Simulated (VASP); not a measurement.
# CdS (P1) in VASP: single point with r2SCAN

Aim: the single point of CdS with r2SCAN.

Program: VASP 6.6.1. These are calculated values, not measurements. Logs are shortened: lines on timing, memory, paths and dates and some standing lists are left out, and cuts for length are marked.

## 1. The cell of the first run

The typed cell holds 16 atoms: a = 8.329 Å, b = 8.329 Å, c = 6.766 Å, α = 90.00°, β = 90.00°, γ = 120.00°.

## 2. Single point, r2SCAN

POSCAR reads:

```
CdS
1.0
    8.3294940000      0.0000000000      0.0000000000
   -4.1647470000      7.2135540000      0.0000000000
    0.0000000000      0.0000000000      6.7662480000
Cd S
8 8
Direct
    0.1656706894      0.3322266666     -0.0011954927
    0.3328787388      0.1655419783      0.5001006466
    0.1662835632      0.8329523838     -0.0008496585
    0.3347680654      0.6681319638      0.5000514318
    0.6656236880      0.3334256595     -0.0011007578
    0.8331418987      0.1662373360      0.4959884710
    0.6662773517      0.8318515395      0.0003300204
    0.8337383312      0.6673422005      0.4992254201
    0.1661318166      0.3358074259      0.3749496028
    0.3345145612      0.1680870484      0.8760290784
    0.1651071356      0.8335365619      0.3791925747
    0.3373228210      0.6671378630      0.8712070560
    0.6667995529      0.3339792008      0.3760035104
    0.8338834509      0.1659205712      0.8762123410
    0.6678407437      0.8337472763      0.3753294292
    0.8359804063      0.6705141460      0.8763935345
```

INCAR.step1 reads:

```
  PREC = Accurate
  ENCUT = 520
  ISMEAR = -1
  SIGMA = 0.069
  LREAL = Auto
  LASPH = T
  NELM = 80
  NBANDS = 86
  GGA = PE
  ALGO = Normal
  EDIFF = 1E-4
  LWAVE = T
  LCHARG = F
```

INCAR.step2 reads:

```
  PREC = Accurate
  ENCUT = 520
  EDIFF = 1E-7
  ISMEAR = -1
  SIGMA = 0.069
  LREAL = Auto
  LASPH = T
  NELM = 80
  ALGO = Normal
  ISIF = 2
  LWAVE = F
  LCHARG = F
  METAGGA = R2SCAN
  LMIXTAU = T
  NBANDS = 86
  ISTART = 1
```

KPOINTS reads:

```
regular mesh
0
Gamma
  3 3 2
```

Potentials or basis: VASP PAW PBE potentials, release 64 (Cd, S).

Started as:

```console
cat potpaw_PBE.64/Cd/POTCAR potpaw_PBE.64/S/POTCAR > POTCAR
cp INCAR.step1 INCAR
mpirun -np 1 vasp_std > vasp.out
cp INCAR.step2 INCAR
mpirun -np 1 vasp_std > vasp.out
```

OUTCAR:

```text
PREC = Accurate
   ENCUT = 520
   EDIFF = 1E-7
   ISMEAR = -1
   LREAL = Auto
   LASPH = T
   NELM = 80
   ISIF = 2
   METAGGA = R2SCAN
   ISTART = 1

 ion  position               nearest neighbor table
   1  0.166  0.332  0.999-  14 2.53  10 2.54   9 2.55  12 2.57
   2  0.333  0.166  0.500-  11 2.53  10 2.54  13 2.55   9 2.57
   3  0.166  0.833  0.999-  16 2.52  10 2.56  11 2.57  12 2.58
   4  0.335  0.668  0.500-  12 2.51   9 2.54  15 2.55  11 2.55
   5  0.666  0.333  0.999-  10 2.53  13 2.55  14 2.56  16 2.57
   6  0.833  0.166  0.496-  15 2.53   9 2.54  13 2.54  14 2.57
[... 8 lines left out ...]
  15  0.668  0.834  0.375-   6 2.53   7 2.54   8 2.54   4 2.55
  16  0.836  0.671  0.876-   3 2.52   7 2.53   8 2.55   5 2.57

  LATTYP: Found a hexagonal cell.
 ALAT       =     8.3294940000
 C/A-ratio  =     0.8123240139

  Lattice vectors:

 A1 = (   8.3294940000,   0.0000000000,   0.0000000000)
 A2 = (  -4.1647470000,   7.2135540000,   0.0000000000)
 A3 = (   0.0000000000,   0.0000000000,   6.7662480000)

Analysis of symmetry for initial positions (statically):
=====================================================================
 Subroutine PRICEL returns:
 Original cell was already a primitive cell.

 Routine SETGRP: Setting up the symmetry group for a
 hexagonal supercell.

 Subroutine GETGRP returns: Found  1 space group operations
 (whereof  1 operations were pure point group operations)
 out of a pool of 24 trial point group operations.

The static configuration has the point symmetry C_1 .

Analysis of symmetry for dynamics (positions and initial velocities):
=====================================================================
 Subroutine PRICEL returns:
 Original cell was already a primitive cell.

 Routine SETGRP: Setting up the symmetry group for a
 hexagonal supercell.

 Subroutine GETGRP returns: Found  1 space group operations
 (whereof  1 operations were pure point group operations)
 out of a pool of 24 trial point group operations.

The dynamic configuration has the point symmetry C_1 .

 Subroutine INISYM returns: Found  1 space group operations
 (whereof  1 operations are pure point group operations),
 and found     1 'primitive' translations

----------------------------------------------------------------------------------------
[... 108 lines left out ...]
   EDIFFG = 0.1E-05   stopping-criterion for IOM
   NSW    =      0    number of steps for IOM
   IBRION =     -1    ionic relax: 0-MD 1-quasi-New 2-CG
   NFREE  =      0    steps in history (QN), initial steepest desc. (CG)
   ISIF   =      2    stress and relaxation
   ISYM   =      2    0-nonsym 1-usesym 2-fastsym
   POTIM  = 0.5000    time-step for ionic-motion
   TEBEG  =    0.0;   TEEND  =   0.0 temperature during run
   PSTRESS=    0.0 pullay stress
   NELECT =     144.0000    total number of electrons
   NUPDOWN=      -1.0000    fix difference up-down
   EMIN   =  10.00;   EMAX   =-10.00  energy-range for DOS
   EFERMI =   0.00;   METHOD = LEGACY
   ISMEAR =    -1;   SIGMA  =   0.07  broadening in eV -4-tet -1-fermi 0-gaus
   EFERMI_NEDOS =   21; number of points for ismear=-14 and -15
   IALGO  =     38    algorithm
   IMIX   =      4    mixing-type and parameters
     AMIX     =   0.40;   BMIX     =  1.00
     AMIX_MAG =   1.60;   BMIX_MAG =  1.00
  volume/ion in A,a.u.               =      25.41       171.47
  Fermi-wavevector in a.u.,A,eV,Ry     =   1.158307  2.188883 18.254602  1.341675
  Thomas-Fermi vector in A             =   2.294911
   LORBIT       =      0    0 simple, 1 ext, 2 COOP (PROOUT), +10 PAW based schemes
   METAGGA = R2SCAN    functional components
   LHFCALC =     F    Hartree Fock is set to
   AEXX    =    0.0000 exact exchange contribution
   IVDW    =     0    specifies the selected vdW correction
   LEPSILON=     F    determine dielectric tensor
   LRPA    =     F    only Hartree local field effects (RPA)
 non-spin polarized calculation
  energy-cutoff  :      520.00
  volume of cell :      406.55
 maximum number of plane-waves:     10956
 NGX is ok and might be reduce to    64

 number of electron     143.9999988 magnetization

 Free energy of the ion-electron system (eV)
  ---------------------------------------------------
  ext. energy  EPLUGINS =         0.00000000
  ---------------------------------------------------
  free energy    TOTEN  =      -237.50671276 eV

  energy without entropy =     -237.50670998  energy(sigma->0) =     -237.50671137

 E-fermi :   1.6968     XC(G=0):  -9.6082

 val. band max:        0.8457628869   @ k =   0.0000   0.0000   0.0000
 cond. band min:       2.4689823212   @ k =   0.0000   0.0000   0.0000
 fundamental gap:      1.6232194343
 Fermi energy:         1.6967906734

 k-point     1 :       0.0000    0.0000    0.0000
  band No.  band energies     occupation
      1     -11.8876      2.00000
      2     -11.5111      2.00000
      3     -11.4783      2.00000
      4     -11.4737      2.00000
      5     -11.4674      2.00000
      6     -11.3708      2.00000
[... 859 lines left out ...]
     83       6.6699      0.00000
     84       6.6805      0.00000
 [bands above 84 left out]

------------------------ aborting loop because EDIFF is reached ----------------------------------------

  FORCE on cell =-STRESS in cart. coord.  units (eV):
  Direction    XX          YY          ZZ          XY          YZ          ZX
  --------------------------------------------------------------------------------------
  -------------------------------------------------------------------------------------
  Total        0.8618938      0.4584818      0.8860521      0.5646853      0.3095630      0.1313499
  in kB        3.3966320      1.8068282      3.4918376      2.2253649      1.2199549      0.5176361
  external PRESSURE =       2.8984326 kB  Pullay stress =       0.0000000 kB

 VOLUME and BASIS-vectors are now :
 -----------------------------------------------------------------------------
  energy-cutoff  :      520.00
  volume of cell :      406.55
      direct lattice vectors                 reciprocal lattice vectors
     8.329494000  0.000000000  0.000000000     0.120055312  0.069313961  0.000000000
    -4.164747000  7.213554000  0.000000000     0.000000000  0.138627922  0.000000000
     0.000000000  0.000000000  6.766248000     0.000000000  0.000000000  0.147792395

 POSITION                                       TOTAL-FORCE (eV/Angst)
 -----------------------------------------------------------------------------------
     -0.00369      2.39653      6.75816        -0.000792      0.091450     -0.021219
      2.08327      1.19415      3.38380        -0.072637      0.124297     -0.060023
     -2.08398      6.00855      6.76050         0.170220      0.018904      0.042715
      0.00585      4.81961      3.38347        -0.015730      0.004898     -0.157097
      4.15568      2.40518      6.75880         0.122080      0.075014     -0.028334
      6.24731      1.19916      3.35598        -0.005157      0.042098      0.119382
[... 8 lines left out ...]
      2.09043      6.01428      2.53957        -0.052999     -0.030802      0.020566
      4.17077      4.83679      5.92990         0.010870     -0.212629     -0.017209
 -----------------------------------------------------------------------------------
    total drift:                                0.000763     -0.003197     -0.026897

  FREE ENERGIE OF THE ION-ELECTRON SYSTEM (eV)
  ---------------------------------------------------
  free  energy   TOTEN  =      -237.5067127578 eV

  energy  without entropy=     -237.5067099819  energy(sigma->0) =     -237.50671137
```

OUTCAR.step1:

```text
PREC = Accurate
   ENCUT = 520
   ISMEAR = -1
   LREAL = Auto
   LASPH = T
   NELM = 80
[... 1121 lines left out ...]
      4.15568      2.40518      6.75880         0.119890      0.074341     -0.024151
      6.24731      1.19916      3.35598        -0.005726      0.041923      0.120285
[... 8 lines left out ...]
      2.09043      6.01428      2.53957        -0.051648     -0.031317      0.017250
      4.17077      4.83679      5.92990         0.007894     -0.208168     -0.021402
 -----------------------------------------------------------------------------------
    total drift:                                0.000697     -0.002762     -0.005470

  FREE ENERGIE OF THE ION-ELECTRON SYSTEM (eV)
  ---------------------------------------------------
  free  energy   TOTEN  =       -49.1081208433 eV

  energy  without entropy=      -49.1080633997  energy(sigma->0) =      -49.10809212
```

It took 25 min on 1 thread of Intel Xeon 8259CL, shared host; peak memory 0.65 GiB.

Results:

* Free energy: -237.5067 eV
* Pressure: 0.3 GPa
* Largest force: 0.376 eV/Å
* Band gap on the k mesh: 1.62 eV

Forces on the atoms (eV/Å):
```
Cd  -0.001  0.091 -0.021
Cd  -0.073  0.124 -0.060
Cd   0.170  0.019  0.043
Cd  -0.016  0.005 -0.157
Cd   0.122  0.075 -0.028
Cd  -0.005  0.042  0.119
Cd   0.003  0.100 -0.030
Cd  -0.047 -0.059  0.043
S    0.145 -0.067  0.031
S   -0.016 -0.084  0.023
S    0.133  0.001 -0.195
S   -0.222 -0.029  0.302
S   -0.045 -0.011  0.005
S   -0.107  0.036 -0.078
S   -0.053 -0.031  0.021
S    0.011 -0.213 -0.017
```

Stress tensor (GPa, compression positive):
```
0.34 0.22 0.05
0.22 0.18 0.12
0.05 0.12 0.35
```

Caveat: the k points lie up to 0.46 Å⁻¹ apart; the atoms stand as in a frame of molecular dynamics; the PAW data sets were made with another functional, which shifts forces and pressure a little.
